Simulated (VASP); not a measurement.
# Hf (Fm-3m) in VASP: further runs

The runs below take Hf through electric field gradients, with PBE.

Program: VASP 6.6.1. These are calculated values, not measurements. Logs are shortened: lines on timing, memory, paths and dates and some standing lists are left out, and cuts for length are marked.

### 1 The cell of the first run

The structure is cubic, space group Fm-3m (No. 225). Conventional cell: a = 4.409 Å, b = 4.409 Å, c = 4.409 Å, α = 90.00°, β = 90.00°, γ = 90.00°. Within 4.1 Å of Hf (site symmetry m-3m) lie 12 Hf at 3.12 Å.

### 2 Electric field gradients, PBE (volume scaled by 0.95)

INCAR reads:

```
SYSTEM = Hf
ALGO = Normal
EDIFF = 1E-8
ENCUT = 520
GGA = PE
ISIF = 2
ISMEAR = -1
LASPH = .TRUE.
LCHARG = .FALSE.
LEFG = .TRUE.
LREAL = .FALSE.
LWAVE = .FALSE.
NBANDS = 11
NELM = 100
PREC = Accurate
SIGMA = 0.05
```

KPOINTS reads:

```
k-points
0
G
  13 13 13
  0 0 0
```

POSCAR reads:

```
Hf
1.0
    0.0000000000      2.2043875502      2.2043875502
    2.2043875502      0.0000000000      2.2043875502
    2.2043875502      2.2043875502      0.0000000000
Hf
1
Direct
    0.0000000000      0.0000000000      0.0000000000
```

Potentials or basis: VASP PAW PBE potentials, release 64 (Hf_pv).

Run with:

```
$ cat potpaw_PBE.64/Hf_pv/POTCAR > POTCAR
$ mpirun -np 1 vasp_std > vasp.out
```

OUTCAR:

```text
SYSTEM = Hf
   EDIFF = 1E-8
   ENCUT = 520
   GGA = PE
   ISIF = 2
   ISMEAR = -1
   LASPH = .TRUE.
   LREAL = .FALSE.
   NELM = 100
   PREC = Accurate

 ion  position               nearest neighbor table
   1  0.000  0.000  0.000-

  LATTYP: Found a face centered cubic cell.
 ALAT       =     4.4087751004

  Lattice vectors:

 A1 = (   0.0000000000,   2.2043875502,   2.2043875502)
 A2 = (   2.2043875502,   0.0000000000,   2.2043875502)
 A3 = (   2.2043875502,   2.2043875502,   0.0000000000)

Analysis of symmetry for initial positions (statically):
=====================================================================
 Subroutine PRICEL returns:
 Original cell was already a primitive cell.

 Routine SETGRP: Setting up the symmetry group for a
 face centered cubic supercell.

 Subroutine GETGRP returns: Found 48 space group operations
[... 9 lines left out ...]

 Routine SETGRP: Setting up the symmetry group for a
 face centered cubic supercell.

 Subroutine GETGRP returns: Found 48 space group operations
[... 11 lines left out ...]
                                     Primitive cell

  volume of cell :      21.4237

  direct lattice vectors                    reciprocal lattice vectors
     0.000000000  2.204387550  2.204387550    -0.226820370  0.226820370  0.226820370
     2.204387550  0.000000000  2.204387550     0.226820370 -0.226820370  0.226820370
     2.204387550  2.204387550  0.000000000     0.226820370  0.226820370 -0.226820370

  length of vectors
     3.117474770  3.117474770  3.117474770     0.392864405  0.392864405  0.392864405

  position of ions in fractional coordinates (direct lattice)
     0.000000000  0.000000000  0.000000000

  ion indices of the primitive-cell ions
   primitive index   ion index
                 1           1

----------------------------------------------------------------------------------------

 KPOINTS: k-points

Automatic generation of k-mesh.
 Grid dimensions read from file:
 generate k-points for:   13   13   13

 Generating k-lattice:

  Cartesian coordinates                     Fractional coordinates (reciprocal lattice)
    -0.017447721  0.017447721  0.017447721     0.076923077  0.000000000  0.000000000
     0.017447721 -0.017447721  0.017447721     0.000000000  0.076923077  0.000000000
[... 90 lines left out ...]
  energy-cutoff  :      520.00
  volume of cell :       21.42
 maximum number of plane-waves:       589
   NGX = 11   NGY = 11   NGZ = 11

 number of electron      10.0000001 magnetization

 Free energy of the ion-electron system (eV)
  ---------------------------------------------------
  ext. energy  EPLUGINS =         0.00000000
  ---------------------------------------------------
  free energy    TOTEN  =        -9.84252675 eV

  energy without entropy =       -9.83117686  energy(sigma->0) =       -9.83685181

 E-fermi :   5.0389     XC(G=0): -11.4842

 val. band max:        5.0324118991   @ k =  -0.3077   0.3077   0.0000
 cond. band min:       5.0455439506   @ k =  -0.3846   0.3846   0.1538
 fundamental gap:      0.0131320515
 Fermi energy:         5.0388707641

 k-point     1 :       0.0000    0.0000    0.0000
  band No.  band energies     occupation
      1     -24.8095      2.00000
      2     -24.8095      2.00000
      3     -24.8095      2.00000
      4      -2.3114      2.00000
      5       6.4672      0.00000
      6       6.4672      0.00000
      7       6.4672      0.00000
      8       9.4165      0.00000
      9       9.4165      0.00000
     10      16.5053      0.00000
     11      18.2640      0.00000
[... 309 lines left out ...]
 k-point    24 :       0.4615    0.1538    0.0000
  band No.  band energies     occupation
      1     -25.6313      2.00000
      2     -25.0387      2.00000
      3     -24.9825      2.00000
      4       1.8153      2.00000
      5       4.5812      1.99979
      6       5.7117      0.00000
      7       7.0711      0.00000
      8      11.3163      0.00000
      9      11.7543      0.00000
     10      15.0812      0.00000
     11      18.2336      0.00000

 [... further k-points ...]
[... 5 lines left out ...]
  --------------------------------------------------------------------------------------
  -------------------------------------------------------------------------------------
  Total        0.7185258      0.7185258      0.7185258      0.0000000     -0.0000000      0.0000000
  in kB       53.7352258     53.7352258     53.7352258      0.0000000     -0.0000000      0.0000000
  external PRESSURE =      53.7352258 kB  Pullay stress =       0.0000000 kB

 VOLUME and BASIS-vectors are now :
 -----------------------------------------------------------------------------
  energy-cutoff  :      520.00
  volume of cell :       21.42
      direct lattice vectors                 reciprocal lattice vectors
     0.000000000  2.204387550  2.204387550    -0.226820370  0.226820370  0.226820370
     2.204387550  0.000000000  2.204387550     0.226820370 -0.226820370  0.226820370
     2.204387550  2.204387550  0.000000000     0.226820370  0.226820370 -0.226820370

 POSITION                                       TOTAL-FORCE (eV/Angst)
 -----------------------------------------------------------------------------------
      0.00000      0.00000      0.00000         0.000000      0.000000      0.000000
 -----------------------------------------------------------------------------------
    total drift:                                0.000000      0.000000     -0.000000

  FREE ENERGIE OF THE ION-ELECTRON SYSTEM (eV)
  ---------------------------------------------------
  free  energy   TOTEN  =        -9.8425267502 eV

  energy  without entropy=       -9.8311768623  energy(sigma->0) =       -9.83685181

 Electric field gradients (V/A^2)
---------------------------------------------------------------------
 ion       V_xx      V_yy      V_zz      V_xy      V_xz      V_yz
---------------------------------------------------------------------
   1       0.000     0.000    -0.000    -0.000    -0.000    -0.000
---------------------------------------------------------------------

 Electric field gradients after diagonalization (V/A^2)
 (convention: |V_zz| > |V_xx| > |V_yy|)
----------------------------------------------------------------------
 ion       V_xx      V_yy      V_zz     asymmetry (V_yy - V_xx)/ V_zz
----------------------------------------------------------------------
   1       0.000     0.000    -0.000       0.000
----------------------------------------------------------------------

           NMR quadrupolar parameters

 Cq : quadrupolar parameter    Cq=e*Q*V_zz/h
 eta: asymmetry parameters     (V_yy - V_xx)/ V_zz
 Q  : nuclear electric quadrupole moment in mb (millibarn)
----------------------------------------------------------------------
 ion       Cq(MHz)       eta       Q (mb)
----------------------------------------------------------------------
   1      -0.000       0.000       1.000
----------------------------------------------------------------------
```

stdout:

```text
POSCAR found type information on POSCAR Hf
 POSCAR found :  1 types and       1 ions
 scaLAPACK will be used
 LDA part: xc-table for (Slater+PW92), standard interpolation
 POSCAR, INCAR and KPOINTS ok, starting setup
 FFT: planning ... GRIDC
 FFT: planning ... GRID_SOFT
 FFT: planning ... GRID
 WAVECAR not read
 entering main loop
ion   1
```

It took 9.7 s on 1 thread of Intel Xeon Platinum 8488C (Sapphire Rapids), shared host; peak memory 0.15 GiB.

Results:

* Free energy: -9.8425 eV
* Pressure: 5.4 GPa
* Band gap on the k mesh: zero (band 5 reaches 6.47 eV, above the bottom of band 6 at 4.47 eV)

Caveat: without QUAD_EFG the Cq values of the log hold for a quadrupole moment of 1 mb, not for the nuclei; spin-orbit coupling is left out, which moves the levels of the heavy elements.

### 3 Electric field gradients, PBE (volume scaled by 0.975)

INCAR reads:

```
SYSTEM = Hf
  PREC = Accurate
  ENCUT = 520
  EDIFF = 1E-8
  ISMEAR = -1
  SIGMA = 0.05
  LREAL = .FALSE.
  LASPH = .TRUE.
  NELM = 80
  ALGO = Normal
  ISIF = 2
  LWAVE = .FALSE.
  LCHARG = .FALSE.
  GGA = PE
  LEFG = .TRUE.
  NBANDS = 11
```

KPOINTS reads:

```
regular mesh
0
G
  13 13 13
  0 0 0
```

POSCAR reads:

```
Hf
1.0
    0.0000000000      2.2235570997      2.2235570997
    2.2235570997      0.0000000000      2.2235570997
    2.2235570997      2.2235570997      0.0000000000
Hf
1
Direct
    0.0000000000      0.0000000000      0.0000000000
```

Potentials or basis: VASP PAW PBE potentials, release 64 (Hf_pv).

Run with:

```
$ cat potpaw_PBE.64/Hf_pv/POTCAR > POTCAR
$ mpirun -np 1 vasp_std > vasp.out
```

OUTCAR:

```text
SYSTEM = Hf
   PREC = Accurate
   ENCUT = 520
   EDIFF = 1E-8
   ISMEAR = -1
   LREAL = .FALSE.
   LASPH = .TRUE.
   NELM = 80
   ISIF = 2
   GGA = PE

 ion  position               nearest neighbor table
   1  0.000  0.000  0.000-

  LATTYP: Found a face centered cubic cell.
 ALAT       =     4.4471141994

  Lattice vectors:

 A1 = (   0.0000000000,   2.2235570997,   2.2235570997)
 A2 = (   2.2235570997,   0.0000000000,   2.2235570997)
 A3 = (   2.2235570997,   2.2235570997,   0.0000000000)

Analysis of symmetry for initial positions (statically):
=====================================================================
 Subroutine PRICEL returns:
 Original cell was already a primitive cell.

 Routine SETGRP: Setting up the symmetry group for a
 face centered cubic supercell.

[... 518 lines left out ...]
  external PRESSURE =      23.0966726 kB  Pullay stress =       0.0000000 kB

 VOLUME and BASIS-vectors are now :
 -----------------------------------------------------------------------------
  energy-cutoff  :      520.00
  volume of cell :       21.99
      direct lattice vectors                 reciprocal lattice vectors
     0.000000000  2.223557100  2.223557100    -0.224864925  0.224864925  0.224864925
     2.223557100  0.000000000  2.223557100     0.224864925 -0.224864925  0.224864925
     2.223557100  2.223557100  0.000000000     0.224864925  0.224864925 -0.224864925

 POSITION                                       TOTAL-FORCE (eV/Angst)
 -----------------------------------------------------------------------------------
      0.00000      0.00000      0.00000        -0.000000     -0.000000      0.000000
 -----------------------------------------------------------------------------------
    total drift:                                0.000000      0.000000      0.000000

  FREE ENERGIE OF THE ION-ELECTRON SYSTEM (eV)
  ---------------------------------------------------
  free  energy   TOTEN  =        -9.8560231042 eV

  energy  without entropy=       -9.8443719523  energy(sigma->0) =       -9.85019753

 Electric field gradients (V/A^2)
---------------------------------------------------------------------
 ion       V_xx      V_yy      V_zz      V_xy      V_xz      V_yz
---------------------------------------------------------------------
   1      -0.000     0.000    -0.000    -0.000    -0.000    -0.000
---------------------------------------------------------------------

 Electric field gradients after diagonalization (V/A^2)
 (convention: |V_zz| > |V_xx| > |V_yy|)
----------------------------------------------------------------------
 ion       V_xx      V_yy      V_zz     asymmetry (V_yy - V_xx)/ V_zz
----------------------------------------------------------------------
   1       0.000     0.000    -0.001       0.000
----------------------------------------------------------------------

           NMR quadrupolar parameters

 Cq : quadrupolar parameter    Cq=e*Q*V_zz/h
 eta: asymmetry parameters     (V_yy - V_xx)/ V_zz
 Q  : nuclear electric quadrupole moment in mb (millibarn)
----------------------------------------------------------------------
 ion       Cq(MHz)       eta       Q (mb)
----------------------------------------------------------------------
   1      -0.000       0.000       1.000
----------------------------------------------------------------------
```

stdout:

```text
POSCAR found type information on POSCAR Hf
 POSCAR found :  1 types and       1 ions
 scaLAPACK will be used
 LDA part: xc-table for (Slater+PW92), standard interpolation
 POSCAR, INCAR and KPOINTS ok, starting setup
 FFT: planning ... GRIDC
 FFT: planning ... GRID_SOFT
 FFT: planning ... GRID
 WAVECAR not read
 entering main loop
ion   1
```

Wall time 12 s (1 thread of Intel Xeon Platinum 8488C (Sapphire Rapids), shared host); peak memory 0.15 GiB.

Results:

```yaml
Free_energy: -9.8560 eV
Pressure: 2.3 GPa
Band_gap_on_the_k_mesh: zero (band 5 reaches 6.27 eV, above the bottom of band 6 at 4.30 eV)
```

Caveat: without QUAD_EFG the Cq values of the log hold for a quadrupole moment of 1 mb, not for the nuclei; spin-orbit coupling is left out, which moves the levels of the heavy elements.

[end of part 1 of 2]
